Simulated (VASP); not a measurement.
The system is Be.

```
CELL_PARAMETERS angstrom
2.26478 0.00000 0.00000
-1.13239 1.96136 0.00000
0.00000 0.00000 3.57410
ATOMIC_POSITIONS crystal
Be 0.33333 0.66667 0.75000
Be 0.66667 0.33333 0.25000
```

Base run:

```yaml
Program: VASP 6.6.1
Functional: PBE
Potentials_or_basis: VASP PAW PBE potentials, release 64 (Be)
Cutoff: 600 eV
k_mesh: 12 × 12 × 6
Occupations: methfessel-paxton, width 0.1 eV
Spin: no spin polarisation
```

Its results: band gap on the k mesh zero (bands 2 and 3 overlap by 1.89 eV); pressure -0.4 GPa.

Task: The run is repeated on the same cell with these changes: functional from PBE to r2SCAN; cutoff from 600 eV to 660 eV; k mesh from 12 × 12 × 6 to 6 × 6 × 4. What comes out?

Result: Band gap on the k mesh zero (bands 2 and 3 overlap by 0.75 eV); pressure 0.1 GPa.

Several settings changed at once.

Caveats: some runs use coarse meshes; the PAW data sets were made with another functional, which shifts forces and pressure a little (at least some runs).

Wall times with 2 atoms in the input: PBE single point, 8.9 s; r2SCAN single point, 18 s. They ran on one MPI rank of AMD EPYC 7R32 (Zen 2). Launch command: `mpirun -np 1 vasp_std > vasp.out`. Each time covers all that its run computed. The hosts were shared, so the times are rough.
